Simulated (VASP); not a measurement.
# TiO2 (R-3m) in VASP: notebook, part 3 of 3

VASP 6.6.1. Earlier steps stand in the parts before.

## (4) Relaxation of cell and atoms, PBEsol, target pressure 8 GPa, at which the enthalpy is minimised

File INCAR:

```
PREC = Accurate
ENCUT = 600
EDIFF = 1E-7
ISMEAR = 0
SIGMA = 0.01
LREAL = F
LASPH = T
NELM = 60
ALGO = Normal
ISIF = 3
LWAVE = F
LCHARG = F
GGA = PS
IBRION = 2
NSW = 60
EDIFFG = -0.01
PSTRESS = 80.0
```

File KPOINTS:

```
regular mesh
0
Gamma
  5 5 5
```

File POSCAR:

```
TiO2
1.0
    1.4973300000      0.8644800000      6.9815400000
   -1.4973300000      0.8644800000      6.9815400000
    0.0000000000     -1.7289700000      6.9815400000
Ti O
1 2
Direct
    0.0000000000      0.0000000000      0.0000000000
    0.6204700000      0.6204700000      0.6204700000
    0.3795300000      0.3795300000      0.3795300000
```

Potentials or basis: VASP PAW PBE potentials, release 64 (Ti_sv, O).

Started as:

```
cat potpaw_PBE.64/Ti_sv/POTCAR potpaw_PBE.64/O/POTCAR > POTCAR
mpirun -np 1 vasp_std > vasp.out
```

OUTCAR:

```text
PREC = Accurate
   ENCUT = 600
   EDIFF = 1E-7
   ISMEAR = 0
   LREAL = F
   LASPH = T
   NELM = 60
   ISIF = 3
   GGA = PS
   IBRION = 2
   NSW = 60
   EDIFFG = -0.01
   PSTRESS = 80.0

 ion  position               nearest neighbor table
   1  0.000  0.000  0.000-   2 1.98   3 1.98   2 1.98   2 1.98   3 1.98   3 1.98
   2  0.620  0.620  0.620-   1 1.98   1 1.98   1 1.98
   3  0.380  0.380  0.380-   1 1.98   1 1.98   1 1.98

  LATTYP: Found a trigonal (rhomboedric) cell.
 ALAT       =     7.1924421145
 COS(alpha) =     0.9133213184

  Lattice vectors:

 A1 = (   1.4973300000,   0.8644800000,   6.9815400000)
 A2 = (  -1.4973300000,   0.8644800000,   6.9815400000)
 A3 = (   0.0000000000,  -1.7289700000,   6.9815400000)

Analysis of symmetry for initial positions (statically):
=====================================================================
 Subroutine PRICEL returns:
 Original cell was already a primitive cell.

 Routine SETGRP: Setting up the symmetry group for a
 trigonal (rhombohedral) supercell.

 Subroutine GETGRP returns: Found 12 space group operations
[... 154 lines left out ...]

 number of electron      23.9999998 magnetization

 Free energy of the ion-electron system (eV)
  ---------------------------------------------------
  ext. energy  EPLUGINS =         0.00000000
  ---------------------------------------------------
  free energy    TOTEN  =       -27.63055820 eV

  energy without entropy =      -27.63055820  energy(sigma->0) =      -27.63055820

------------------------ aborting loop because EDIFF is reached ----------------------------------------

  FORCE on cell =-STRESS in cart. coord.  units (eV):
  Direction    XX          YY          ZZ          XY          YZ          ZX
  --------------------------------------------------------------------------------------
  -------------------------------------------------------------------------------------
  Total       -1.5925136     -1.5925116     -0.8540175      0.0000000      0.0000004      0.0000000
  in kB      -47.0562261    -47.0561668    -25.2348509      0.0000000      0.0000120      0.0000000
  external PRESSURE =    -119.7824146 kB  Pullay stress =      80.0000000 kB
[... 1193 lines left out ...]
      3     -30.7374      2.00000
      4     -30.4887      2.00000
      5     -15.5463      2.00000
      6     -14.6071      2.00000
[... 8 lines left out ...]
     15       5.9309      0.00000
     16       7.7417      0.00000

[... ionic steps 4 to 26 ...]

--------------------------------------- Ionic step       27  -------------------------------------------

 number of electron      24.0000000 magnetization

------------------------ aborting loop because EDIFF is reached ----------------------------------------
[... 73 lines left out ...]
--------------------------------------- Ionic step       29  -------------------------------------------

 number of electron      24.0000000 magnetization

 Free energy of the ion-electron system (eV)
  ---------------------------------------------------
  ext. energy  EPLUGINS =         0.00000000
  ---------------------------------------------------
  free energy    TOTEN  =       -27.55734767 eV

  energy without entropy =      -27.55734767  energy(sigma->0) =      -27.55734767

 E-fermi :   3.7957     XC(G=0): -11.0450

 val. band max:        3.6315042054   @ k =   0.2000   0.0000  -0.0000
 cond. band min:       6.0142870432   @ k =   0.0000   0.0000   0.0000
 fundamental gap:      2.3827828379
 Fermi energy:         3.7957176633
[... 393 lines left out ...]
  energy  without entropy=      -27.5573476745  energy(sigma->0) =      -27.55734767

  enthalpy is  TOTEN    =       -25.8919255979 eV   P V=        1.6654220765

 reached required accuracy - stopping structural energy minimisation
```

OSZICAR:

```text
N       E                     dE             d eps       ncg     rms          rms(c)
DAV:   1     0.286903778290E+03    0.28690E+03   -0.13886E+04   608   0.172E+03
DAV:   2    -0.919315862953E+01   -0.29610E+03   -0.29194E+03   776   0.442E+02
DAV:   3    -0.339682571722E+02   -0.24775E+02   -0.24610E+02   672   0.143E+02
[... 338 lines left out ...]
DAV:   2    -0.275573690594E+02    0.57047E-04   -0.37452E-04   664   0.242E-01    0.347E-02
DAV:   3    -0.275573528519E+02    0.16208E-04   -0.10605E-04   816   0.860E-02    0.175E-02
DAV:   4    -0.275573476086E+02    0.52433E-05   -0.32288E-05   920   0.608E-02    0.792E-03
DAV:   5    -0.275573476276E+02   -0.19001E-07   -0.21219E-06   672   0.176E-02    0.393E-03
DAV:   6    -0.275573476745E+02   -0.46874E-07   -0.61711E-07   944   0.701E-03
  29 F= -.25891926E+02 E0= -.25891926E+02  d E =-.236952E-04
```

CONTCAR:

```text
TiO2
   1.00000000000000
     1.4612158063797811    0.8436266185010729    4.5094798377341743
    -1.4612158063797811    0.8436266185010729    4.5094798377341743
     0.0000000000000000   -1.6872681145172754    4.5094805874936865
  Ti              O
     1     2
Direct
     0.0000000000000000    0.0000000000000000    0.0000000000000000
     0.5953576669548416    0.5953576669548416    0.5953576900885164
     0.4046423330451586    0.4046423330451586    0.4046423099114835

  0.00000000E+00  0.00000000E+00  0.00000000E+00
  0.00000000E+00  0.00000000E+00  0.00000000E+00
  0.00000000E+00  0.00000000E+00  0.00000000E+00
```

Wall time 25 min (1 thread of AMD EPYC 9R45 (Zen 5), shared host); peak memory 0.52 GiB.

What came out:

| Item | Value |
| --- | --- |
| Free energy | -27.5573 eV |
| Relaxed volume | 11.12 Å³/atom |
| Relaxed cell | a = 4.815 Å, b = 4.815 Å, c = 4.815 Å, α = 35.33°, β = 35.33°, γ = 35.33° |
| Space group after relaxing (to 0.1 Å) | R-3m (No. 166) |
| Energy change on relaxing (the run minimises the enthalpy) | +24.4 meV/atom |
| Ionic steps | 29 |
| Pressure after relaxing | 8.0 GPa |
| Largest force after relaxing | 0.006 eV/Å |
| Band gap on the k mesh | 2.38 eV (least direct gap 2.60 eV) |

Forces in eV/Å, atoms in the order of the input:
```
Ti   0.000  0.000  0.000
O    0.000  0.000 -0.006
O    0.000  0.000  0.006
```

Stress tensor (GPa, compression positive):
```
7.93 0.00 0.00
0.00 7.93 0.00
0.00 0.00 8.09
```

Step by step:
```
step  energy change (eV)  largest force (eV/Å)  pressure (GPa)  volume (Å³)
   1              0.0000                0.3984           -3.98        54.22
   2              0.8884                3.8641           37.28        44.29
   3              0.0274                0.8195            6.79        50.48
   4              0.0333                0.8668            7.23        50.36
   5              0.0307                0.6311            7.27        48.97
   6              0.0786                0.0461            8.21        44.92
   7              0.3560                0.5930           14.83        37.32
   8              0.2371                0.3008           12.76        39.76
   9              0.2155                0.3987           11.57        39.47
  10              0.1618                0.6492            8.21        38.58
  11              0.0970                1.0015            2.48        36.68
  12              0.3113                1.8740           -1.80        32.45
  13              0.0475                0.6220            3.62        35.86
  14              0.0787                0.9453            0.41        34.20
  15              0.0539                0.7863            1.55        34.83
  16              0.0656                0.3406            6.27        33.73
  17              0.0869                0.1078            9.03        33.15
  18              0.0912                0.0723            9.46        33.06
  19              0.0847                0.0775            8.59        33.14
  20              0.0804                0.0826            7.81        33.22
  21              0.0807                0.0823            7.85        33.21
  22              0.0812                0.0334            8.18        33.20
  23              0.0814                0.0148            8.29        33.19
  24              0.0793                0.0146            8.16        33.24
  25              0.0742                0.0136            7.75        33.34
  26              0.0754                0.0136            7.84        33.31
  27              0.0747                0.0010            7.95        33.33
  28              0.0739                0.0164            8.06        33.34
  29              0.0732                0.0061            7.99        33.35
```

Final structure:
```
Ti O
1.0
     1.46122    0.84363    4.50948
    -1.46122    0.84363    4.50948
     0.00000   -1.68727    4.50948
Ti O
1 2
Direct
  0.00000 0.00000 0.00000
  0.59536 0.59536 0.59536
  0.40464 0.40464 0.40464
```

Caveat: the k points lie up to 0.51 Å⁻¹ apart in the final cell; the cell is relaxed towards a set pressure, so the run minimises the enthalpy, not the energy; the volume moved by over 15 % at a fixed basis, so the end points are rough; the PAW data sets were made with another functional, which shifts forces and pressure a little. A k mesh can miss the band edges.

## (5) The runs side by side

```csv
cell,gap on the mesh (eV),pressure (GPa),largest force (eV/Å)
relaxed to 4 GPa,2.47,4.0,-
relaxed to 6 GPa,2.42,6.0,0.01
relaxed to 8 GPa,2.38,8.0,0.01
```

Alike in all rows: task relaxation of cell and atoms; level PBEsol; potentials or basis VASP PAW PBE potentials, release 64 (Ti_sv, O); no spin polarisation; k mesh 5 × 5 × 5; cutoff (eV) 600; smearing gaussian 0.01 eV.

Caveats: all runs use coarse meshes; the cell is relaxed towards a set pressure, so the run minimises the enthalpy, not the energy; the volume moved by over 15 % at a fixed basis, so the end points are rough; the PAW data sets were made with another functional, which shifts forces and pressure a little.

Total energies depend on the potentials used, so only differences within one code and one set of settings carry meaning.
